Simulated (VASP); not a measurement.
A run of VASP 6.6.1 is set up as follows.

File INCAR:

```
SYSTEM = Si12CN14
PREC = Accurate
ENCUT = 520
EDIFF = 1E-6
ISMEAR = -1
SIGMA = 0.05
LREAL = .False.
LASPH = .True.
NELM = 120
ALGO = Normal
ISIF = 2
LWAVE = .False.
LCHARG = .False.
GGA = PS
NELECT = 123.0
NBANDS = 80
GGA_COMPAT = .False.
```

The input KPOINTS:

```
Automatic mesh
0
Gamma
  2 2 2
  0.5 0.5 0.5
```

POSCAR

```
Si12CN14
1.0
    7.6247150000      0.0000000000      0.0000000000
   -3.8123570000      6.6031970000      0.0000000000
    0.0000000000      0.0000000000      5.8208660000
Si N C
12 14 1
Direct
    0.1803890000      0.7569000000      0.1146190000
    0.1800470000      0.7810500000      0.6431170000
    0.2301260000      0.3955050000      0.1406680000
    0.2265860000      0.4004110000      0.6165220000
    0.5821490000      0.8366360000      0.1288130000
    0.5823220000      0.8238890000      0.6254040000
    0.8253280000      0.2044040000      0.3617780000
    0.8450600000      0.2464500000      0.8978860000
    0.7705080000      0.5998150000      0.3621730000
    0.7692910000      0.5829340000      0.8717490000
    0.4066090000      0.1654650000      0.3751020000
    0.4116640000      0.1713220000      0.8619250000
    0.3326050000      0.6751300000      0.1292510000
    0.6644920000      0.3389860000      0.3748660000
    0.6512520000      0.3232490000      0.8600980000
    0.3407160000      0.0296210000      0.1113660000
    0.3139980000      0.0185030000      0.6179300000
    0.9482760000      0.2976070000      0.1067060000
    0.9361140000      0.2730390000      0.6203450000
    0.6890040000      0.6778240000      0.1203650000
    0.6727190000      0.9783950000      0.3731080000
    0.6734330000      0.9829930000      0.8728520000
    0.0355650000      0.6996900000      0.3761110000
    0.0391320000      0.7058820000      0.8895820000
    0.3087590000      0.3378870000      0.3855910000
    0.2719760000      0.3092540000      0.8850860000
    0.6998760000      0.6742620000      0.6261810000
```

Potentials or basis: VASP PAW PBE potentials, release 64 (Si, N, C).

Run with:

```console
$ cat potpaw_PBE.64/Si/POTCAR potpaw_PBE.64/N/POTCAR potpaw_PBE.64/C/POTCAR > POTCAR
$ mpirun -np 1 vasp_std > vasp.out
```

What does it give for the largest force?

22.267 eV/Å.

Forces on the atoms (eV/Å):
```
Si   -4.098   3.846   4.511
Si    0.949  -5.765  -2.860
Si   -0.763   1.839  -2.137
Si   -2.706   1.111   3.504
Si    3.170   0.081  -2.443
Si    0.429   0.477   1.378
Si   -3.324   8.257   2.011
Si  -10.546  -6.996 -18.321
Si   -0.940   0.054   1.379
Si   -3.116   1.841   0.176
Si    0.945   1.529  -1.780
Si   -3.121  -0.812   1.312
N     3.616  -4.745   0.317
N     1.293  -2.155  -0.913
N     4.288   2.725   1.023
N    -0.413  -1.077   1.403
N     0.086   5.785   0.097
N    10.632   5.554  16.227
N     3.870   2.052   0.473
N     1.905  -1.045  -0.250
N    -1.790  -7.112  -0.408
N    -0.817  -0.947   1.632
N     0.850   0.257  -0.438
N    -2.050  -2.071  -2.379
N     0.678  -2.412  -2.133
N     1.271  -0.356  -0.764
C    -0.298   0.086  -0.620
```

Caveat: the k points lie up to 0.54 Å⁻¹ apart, too coarse for converged energies and pressures of a metal; the cell carries a net charge on a neutralising background, which shifts energy and pressure; the PAW data sets were made with another functional, which shifts forces and pressure a little; an odd number of electrons without spin polarisation forces a metal; a magnetic or distorted state may lie lower.

The PBEsol single point behind this (27 atoms in its input) needed 18 min on one MPI rank of Intel Xeon 8259CL. The host was shared with other jobs.
